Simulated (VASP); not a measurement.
# V4SiSe8 (F-43m) in VASP: single point with PBEsol

Aim: the single point of V4SiSe8 with PBEsol.

Everything below comes from runs of VASP 6.6.1. Logs are shortened: lines on timing, memory, paths and dates and some standing lists are left out, and cuts for length are marked.

## (1) The cell of the first run

The structure is cubic, space group F-43m (No. 216). Conventional cell: a = 10.073 Å, b = 10.073 Å, c = 10.073 Å, α = 90.00°, β = 90.00°, γ = 90.00°. Si (site symmetry -43m) has 4 Se at 2.38 Å within 3.1 Å. Within 3.2 Å of V (site symmetry 3m) lie 6 Se at 2.41 to 2.66 Å and 3 V at 2.95 Å. Within 3.2 Å of Se (site symmetry 3m) lie 3 V at 2.41 Å. Se (site symmetry 3m) has 1 Si at 2.38 Å and 3 V at 2.66 Å within 3.1 Å.

## (2) Single point, PBEsol

INCAR reads:

```
SYSTEM = V4SiSe8
ALGO = Normal ; EDIFF = 1E-6
ENCUT = 520 ; GGA = PS
ISIF = 2 ; ISMEAR = -1
LASPH = .True. ; LCHARG = .False.
LREAL = .False. ; LWAVE = .False.
NBANDS = 64 ; NELM = 60
PREC = Accurate ; SIGMA = 0.1352
```

KPOINTS reads:

```
k-points
0
Gamma
  6 6 6
  0 0 0
```

POSCAR reads:

```
V4SiSe8
1.0
    0.0000000000      5.0364630000      5.0364630000
    5.0364630000      0.0000000000      5.0364630000
    5.0364630000      5.0364630000      0.0000000000
Si V Se
1 4 8
Direct
    0.0000000000      0.0000000000      0.0000000000
    0.6034000000      0.6034000000      0.6034000000
    0.1898000000      0.6034000000      0.6034000000
    0.6034000000      0.6034000000      0.1898000000
    0.6034000000      0.1898000000      0.6034000000
    0.3678000000      0.3678000000      0.3678000000
    0.8966000000      0.3678000000      0.3678000000
    0.3678000000      0.3678000000      0.8966000000
    0.3678000000      0.8966000000      0.3678000000
    0.8637000000      0.8637000000      0.8637000000
    0.4089000000      0.8637000000      0.8637000000
    0.8637000000      0.8637000000      0.4089000000
    0.8637000000      0.4089000000      0.8637000000
```

Potentials or basis: VASP PAW PBE potentials, release 64 (Si, V_sv, Se).

Run with:

```
$ cat potpaw_PBE.64/Si/POTCAR potpaw_PBE.64/V_sv/POTCAR potpaw_PBE.64/Se/POTCAR > POTCAR
$ mpirun -np 1 vasp_std > vasp.out
```

OUTCAR:

```text
SYSTEM = V4SiSe8
   EDIFF = 1E-6
   ENCUT = 520
   GGA = PS
   ISIF = 2
   ISMEAR = -1
   LASPH = .True.
   LREAL = .False.
   NELM = 60
   PREC = Accurate

 ion  position               nearest neighbor table
   1  0.000  0.000  0.000-  10 2.38  11 2.38  12 2.38  13 2.38
   2  0.603  0.603  0.603-   7 2.41   8 2.41   9 2.41  11 2.66  12 2.66  13 2.66
   3  0.190  0.603  0.603-   6 2.41   8 2.41   9 2.41  12 2.66  13 2.66  10 2.66
   4  0.603  0.603  0.190-   6 2.41   7 2.41   9 2.41  11 2.66  13 2.66  10 2.66
   5  0.603  0.190  0.603-   6 2.41   7 2.41   8 2.41  12 2.66  11 2.66  10 2.66
   6  0.368  0.368  0.368-   3 2.41   4 2.41   5 2.41
   7  0.897  0.368  0.368-   2 2.41   4 2.41   5 2.41
   8  0.368  0.368  0.897-   2 2.41   3 2.41   5 2.41
   9  0.368  0.897  0.368-   2 2.41   3 2.41   4 2.41
  10  0.864  0.864  0.864-   1 2.38   3 2.66   4 2.66   5 2.66
  11  0.409  0.864  0.864-   1 2.38   4 2.66   5 2.66   2 2.66
  12  0.864  0.864  0.409-   1 2.38   3 2.66   5 2.66   2 2.66
  13  0.864  0.409  0.864-   1 2.38   4 2.66   3 2.66   2 2.66

  LATTYP: Found a face centered cubic cell.
 ALAT       =    10.0729260000

  Lattice vectors:

 A1 = (   0.0000000000,   5.0364630000,   5.0364630000)
 A2 = (   5.0364630000,   0.0000000000,   5.0364630000)
 A3 = (   5.0364630000,   5.0364630000,   0.0000000000)

Analysis of symmetry for initial positions (statically):
=====================================================================
 Subroutine PRICEL returns:
 Original cell was already a primitive cell.

 Routine SETGRP: Setting up the symmetry group for a
 face centered cubic supercell.

 Subroutine GETGRP returns: Found 24 space group operations
 (whereof 24 operations were pure point group operations)
 out of a pool of 48 trial point group operations.

The static configuration has the point symmetry T_d .

Analysis of symmetry for dynamics (positions and initial velocities):
=====================================================================
 Subroutine PRICEL returns:
 Original cell was already a primitive cell.

 Routine SETGRP: Setting up the symmetry group for a
 face centered cubic supercell.

 Subroutine GETGRP returns: Found 24 space group operations
 (whereof 24 operations were pure point group operations)
 out of a pool of 48 trial point group operations.

The dynamic configuration has the point symmetry T_d .

 Subroutine INISYM returns: Found 24 space group operations
 (whereof 24 operations are pure point group operations),
 and found     1 'primitive' translations

----------------------------------------------------------------------------------------

                                     Primitive cell

  volume of cell :     255.5094

  direct lattice vectors                    reciprocal lattice vectors
     0.000000000  5.036463000  5.036463000    -0.099276020  0.099276020  0.099276020
     5.036463000  0.000000000  5.036463000     0.099276020 -0.099276020  0.099276020
     5.036463000  5.036463000  0.000000000     0.099276020  0.099276020 -0.099276020

  length of vectors
     7.122634281  7.122634281  7.122634281     0.171951110  0.171951110  0.171951110

  position of ions in fractional coordinates (direct lattice)
     0.000000000  0.000000000  0.000000000
     0.603400000  0.603400000  0.603400000
     0.189800000  0.603400000  0.603400000
     0.603400000  0.603400000  0.189800000
     0.603400000  0.189800000  0.603400000
     0.367800000  0.367800000  0.367800000
     0.896600000  0.367800000  0.367800000
     0.367800000  0.367800000  0.896600000
     0.367800000  0.896600000  0.367800000
     0.863700000  0.863700000  0.863700000
     0.408900000  0.863700000  0.863700000
     0.863700000  0.863700000  0.408900000
     0.863700000  0.408900000  0.863700000

  ion indices of the primitive-cell ions
   primitive index   ion index
                 1           1
                 2           2
                 3           3
                 4           4
                 5           5
                 6           6
                 7           7
                 8           8
                 9           9
                10          10
                11          11
                12          12
                13          13

----------------------------------------------------------------------------------------

 KPOINTS: k-points

Automatic generation of k-mesh.
 Grid dimensions read from file:
 generate k-points for:    6    6    6

 Generating k-lattice:

  Cartesian coordinates                     Fractional coordinates (reciprocal lattice)
    -0.016546003  0.016546003  0.016546003     0.166666667  0.000000000  0.000000000
     0.016546003 -0.016546003  0.016546003     0.000000000  0.166666667  0.000000000
     0.016546003  0.016546003 -0.016546003     0.000000000  0.000000000  0.166666667

  Length of vectors
     0.028658518  0.028658518  0.028658518

  Shift w.r.t. Gamma in fractional coordinates (k-lattice)
     0.000000000  0.000000000  0.000000000

 Subroutine IBZKPT returns following result:
 ===========================================

 Found     16 irreducible k-points:

 Following reciprocal coordinates:
            Coordinates               Weight
  0.000000  0.000000  0.000000      1.000000
  0.166667  0.000000  0.000000      8.000000
  0.333333  0.000000  0.000000      8.000000
  0.500000  0.000000  0.000000      4.000000
  0.166667  0.166667  0.000000      6.000000
  0.333333  0.166667  0.000000     24.000000
[... 8 lines left out ...]
 -0.333333  0.333333  0.166667     24.000000
 -0.333333  0.500000  0.166667     12.000000
   k-points           NKPTS =     16   k-points in BZ     NKDIM =     16   number of bands    NBANDS=     64
   number of dos      NEDOS =    301   number of ions     NIONS =     13
   total plane-waves  NPLWV = 157464
   dimension x,y,z NGX =    54 NGY =   54 NGZ =   54
   dimension x,y,z NGXF=   108 NGYF=  108 NGZF=  108
   ions per type =               1   4   8
   NGX,Y,Z   is equivalent  to a cutoff of  12.60, 12.60, 12.60 a.u.
   NGXF,Y,Z  is equivalent  to a cutoff of  25.21, 25.21, 25.21 a.u.
 SYSTEM =  V4SiSe8
   PREC   = accura    normal or accurate (medium, high low for compatibility)
   ISTART =      0    job   : 0-new  1-cont  2-samecut
   ICHARG =      2    charge: 1-file 2-atom 10-const
   ISPIN  =      1    spin polarized calculation?
   LNONCOLLINEAR =      F non collinear calculations
   LSORBIT =      F    spin-orbit coupling
   LASPH  =      T    aspherical Exc in radial PAW
   ENCUT  =  520.0 eV  38.22 Ry    6.18 a.u.  13.24 13.24 13.24*2*pi/ulx,y,z
   NELM   =     60;   NELMIN=  2; NELMDL= -5     # of ELM steps
   EDIFF  = 0.1E-05   stopping-criterion for ELM
   LREAL  =      F    real-space projection
   EDIFFG = 0.1E-04   stopping-criterion for IOM
   NSW    =      0    number of steps for IOM
   IBRION =     -1    ionic relax: 0-MD 1-quasi-New 2-CG
   NFREE  =      0    steps in history (QN), initial steepest desc. (CG)
   ISIF   =      2    stress and relaxation
   ISYM   =      2    0-nonsym 1-usesym 2-fastsym
   POTIM  = 0.5000    time-step for ionic-motion
   TEBEG  =    0.0;   TEEND  =   0.0 temperature during run
   PSTRESS=    0.0 pullay stress
   NELECT =     104.0000    total number of electrons
   NUPDOWN=      -1.0000    fix difference up-down
   EMIN   =  10.00;   EMAX   =-10.00  energy-range for DOS
   EFERMI =   0.00;   METHOD = LEGACY
   ISMEAR =    -1;   SIGMA  =   0.14  broadening in eV -4-tet -1-fermi 0-gaus
   EFERMI_NEDOS =   21; number of points for ismear=-14 and -15
   IALGO  =     38    algorithm
   IMIX   =      4    mixing-type and parameters
     AMIX     =   0.40;   BMIX     =  1.00
     AMIX_MAG =   1.60;   BMIX_MAG =  1.00
  volume/ion in A,a.u.               =      19.65       132.64
  Fermi-wavevector in a.u.,A,eV,Ry     =   1.213250  2.292710 20.027443  1.471976
  Thomas-Fermi vector in A             =   2.348708
   LORBIT       =      0    0 simple, 1 ext, 2 COOP (PROOUT), +10 PAW based schemes
   GGA     = PS    functional components
   LHFCALC =     F    Hartree Fock is set to
   AEXX    =    0.0000 exact exchange contribution
   IVDW    =     0    specifies the selected vdW correction
   LEPSILON=     F    determine dielectric tensor
   LRPA    =     F    only Hartree local field effects (RPA)
 non-spin polarized calculation
  energy-cutoff  :      520.00
  volume of cell :      255.51
 maximum number of plane-waves:      6934
 NGX is ok and might be reduce to    54
   NGX = 27   NGY = 27   NGZ = 27

 number of electron     104.0000001 magnetization

 Free energy of the ion-electron system (eV)
  ---------------------------------------------------
  ext. energy  EPLUGINS =         0.00000000
  ---------------------------------------------------
  free energy    TOTEN  =       -84.28039104 eV

  energy without entropy =      -83.66826702  energy(sigma->0) =      -83.97432903

 E-fermi :   5.8050     XC(G=0): -10.5588

 val. band max:        5.7970535469   @ k =  -0.3333   0.3333   0.1667
 cond. band min:       5.8099173929   @ k =   0.5000   0.1667   0.0000
 fundamental gap:      0.0128638461
 Fermi energy:         5.8050390230

 k-point     1 :       0.0000    0.0000    0.0000
  band No.  band energies     occupation
      1     -58.3916      2.00000
      2     -58.3707      2.00000
      3     -58.3707      2.00000
      4     -58.3707      2.00000
      5     -32.5273      2.00000
      6     -32.4115      2.00000
[... 56 lines left out ...]
     63       7.9778      0.00000
     64       7.9784      0.00000

 k-point     2 :       0.1667    0.0000    0.0000
  band No.  band energies     occupation
      1     -58.3916      2.00000
      2     -58.3708      2.00000
      3     -58.3707      2.00000
      4     -58.3707      2.00000
      5     -32.5266      2.00000
      6     -32.4116      2.00000
[... 994 lines left out ...]
     63       7.7827      0.00000
     64       7.8061      0.00000

------------------------ aborting loop because EDIFF is reached ----------------------------------------

  FORCE on cell =-STRESS in cart. coord.  units (eV):
  Direction    XX          YY          ZZ          XY          YZ          ZX
  --------------------------------------------------------------------------------------
  -------------------------------------------------------------------------------------
  Total       -5.1536046     -5.1536046     -5.1536046      0.0000000      0.0000000      0.0000000
  in kB      -32.3157873    -32.3157873    -32.3157873      0.0000000      0.0000000      0.0000000
  external PRESSURE =     -32.3157873 kB  Pullay stress =       0.0000000 kB

 VOLUME and BASIS-vectors are now :
 -----------------------------------------------------------------------------
  energy-cutoff  :      520.00
  volume of cell :      255.51
      direct lattice vectors                 reciprocal lattice vectors
     0.000000000  5.036463000  5.036463000    -0.099276020  0.099276020  0.099276020
     5.036463000  0.000000000  5.036463000     0.099276020 -0.099276020  0.099276020
     5.036463000  5.036463000  0.000000000     0.099276020  0.099276020 -0.099276020

 POSITION                                       TOTAL-FORCE (eV/Angst)
 -----------------------------------------------------------------------------------
      0.00000      0.00000      0.00000        -0.000000     -0.000000      0.000000
      6.07800      6.07800      6.07800        -0.461466     -0.461466     -0.461466
      6.07800      3.99492      3.99492        -0.461466      0.461466      0.461466
      3.99492      3.99492      6.07800         0.461466      0.461466     -0.461466
      3.99492      6.07800      3.99492         0.461466     -0.461466      0.461466
      3.70482      3.70482      3.70482         0.111252      0.111252      0.111252
      3.70482      6.36810      6.36810         0.111252     -0.111252     -0.111252
      6.36810      6.36810      3.70482        -0.111252     -0.111252      0.111252
      6.36810      3.70482      6.36810        -0.111252      0.111252     -0.111252
      8.69999      8.69999      8.69999         0.053296      0.053296      0.053296
      8.69999      6.40940      6.40940         0.053296     -0.053296     -0.053296
      6.40940      6.40940      8.69999        -0.053296     -0.053296      0.053296
      6.40940      8.69999      6.40940        -0.053296      0.053296     -0.053296
 -----------------------------------------------------------------------------------
    total drift:                               -0.000000     -0.000000     -0.000000

  FREE ENERGIE OF THE ION-ELECTRON SYSTEM (eV)
  ---------------------------------------------------
  free  energy   TOTEN  =       -84.2803910378 eV

  energy  without entropy=      -83.6682670229  energy(sigma->0) =      -83.97432903
```

It took 11 min on 1 thread of Oxide Virtual Turin-like, shared host; peak memory 0.5 GiB.

Results:

| Item | Value |
| --- | --- |
| Free energy | -84.2804 eV |
| Pressure | -3.2 GPa |
| Largest force | 0.799 eV/Å |
| Band gap on the k mesh | zero (bands 52 and 53 overlap by 0.06 eV) |

Forces on the atoms (eV/Å):
```
Si   0.000  0.000  0.000
V   -0.461 -0.461 -0.461
V   -0.461  0.461  0.461
V    0.461  0.461 -0.461
V    0.461 -0.461  0.461
Se   0.111  0.111  0.111
Se   0.111 -0.111 -0.111
Se  -0.111 -0.111  0.111
Se  -0.111  0.111 -0.111
Se   0.053  0.053  0.053
Se   0.053 -0.053 -0.053
Se  -0.053 -0.053  0.053
Se  -0.053  0.053 -0.053
```

Levels at points of the mesh, in eV from the Fermi level:
```
           k point  band 50  band 51  band 52  band 53  band 54  band 55
(0.00, 0.00, 0.00)    -0.77    -0.77    -0.01    -0.01    -0.01     0.16
(0.50, 0.00, 0.00)    -0.43    -0.43    -0.06     0.11     0.11     0.45
(0.50, 0.50, 0.00)    -0.29    -0.29    -0.29     0.25     0.25     0.77
```

Caveat: the cell stands under tension; the PAW data sets were made with another functional, which shifts forces and pressure a little; the run has no spin polarisation. With open d or f shells a metallic result of PBEsol can be an artefact of self-interaction; +U or a hybrid may open a gap.
